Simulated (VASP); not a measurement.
GaN:

```
Ga N
1.0
     0.00000    2.25350    2.25350
     2.25350    0.00000    2.25350
     2.25350    2.25350    0.00000
Ga N
1 1
Cartesian
  0.0000 0.0000 0.0000
  3.3803 3.3803 3.3803
```

```yaml
Program: VASP 6.6.1
Task: relaxation of cell and atoms
Functional: PBE
Potentials_or_basis: VASP PAW PBE potentials, release 64 (Ga_d, N)
Cutoff: 600 eV
k_mesh: 10 × 10 × 10
Occupations: gaussian, width 0.02 eV
Spin: no spin polarisation
```

At the start: pressure 4.9 GPa; volume 11.44 Å³/atom.

Problem. How do energy, volume and symmetry change on relaxing?

Solution. Over 3 steps the energy falls by 4.7 meV/atom and the volume is 11.76 Å³/atom (+2.8 %); space group F-43m (No. 216, to 0.1 Å) before and after.

The path:
```
step  energy change (eV)  largest force (eV/Å)  pressure (GPa)  volume (Å³)
   1              0.0000                0.0000            4.92        22.89
   2             -0.0029                0.0000           -3.73        24.07
   3             -0.0095                0.0000           -0.02        23.52
```

Final structure:
```yaml
crystal:
  lattice:
    - [0.00000, 2.27410, 2.27410]
    - [2.27410, 0.00000, 2.27410]
    - [2.27410, 2.27410, 0.00000]
  atoms:
    - { symbol: Ga, position: [0.00000, 0.00000, 0.00000] }
    - { symbol: N, position: [0.75000, 0.75000, 0.75000] }
```

Time and hardware: the PBE cell relaxation behind this (2 atoms in its input) took 48 s (wall time) on one MPI rank of Intel Xeon (Emerald Rapids). The command was `mpirun -np 1 vasp_std > vasp.out`. The host was shared, so the time is rough.
